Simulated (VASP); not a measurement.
Wanted: the native input for a VASP 6.6.1 run.

```
Task                   : single point
Functional             : LDA
Potentials or basis    : VASP PAW LDA potentials, release 64 (La)
Cutoff                 : 520 eV
k mesh                 : 10 × 10 × 3
Occupations            : methfessel-paxton, width 0.1 eV
Spin                   : no spin polarisation
Dipole correction      : no
Further INCAR settings : ALGO = Normal; EDIFF = 1e-06; NBANDS = 30
```

The structure of La lies in POSCAR:

```
La
1.0
    3.5996230182      0.0000000000      0.0000000000
   -1.7998115091      3.1173649778      0.0000000000
    0.0000000000      0.0000000000     11.5524372057
La
4
Direct
    0.0000000000      1.0000000000      0.0000000000
    1.0000000000      1.0000000000      0.5000000000
    0.3333333333      0.6666666667      0.7500000000
    0.6666666667      0.3333333333      0.2500000000
```

These files were run (other wordings do the same):

INCAR

```
SYSTEM = La
PREC = Accurate
ENCUT = 520
EDIFF = 1E-6
ISMEAR = 1
SIGMA = 0.1
LREAL = .FALSE.
LASPH = .TRUE.
NELM = 100
ALGO = Normal
ISIF = 2
LWAVE = .FALSE.
LCHARG = .TRUE.
GGA = CA
LELF = .TRUE.
LVHAR = .TRUE.
NBANDS = 30
```

KPOINTS

```
regular mesh
0
G
  10 10 3
  0 0 0
```

Potentials or basis: VASP PAW LDA potentials, release 64 (La).

Launch:

```console
$ cat potpaw_LDA.64/La/POTCAR > POTCAR
$ mpirun -np 1 vasp_std > vasp.out
```

It gave:

| Property | Result |
| --- | --- |
| Pressure | -0.2 GPa |
| Band gap on the k mesh | zero (bands 22 and 23 overlap by 1.10 eV) |

Caveat: spin-orbit coupling is left out, which moves the levels of the heavy elements.

Wall time 3.2 min on 1 thread of Intel Xeon 8259CL, on a shared host, peak memory 0.26 GiB.
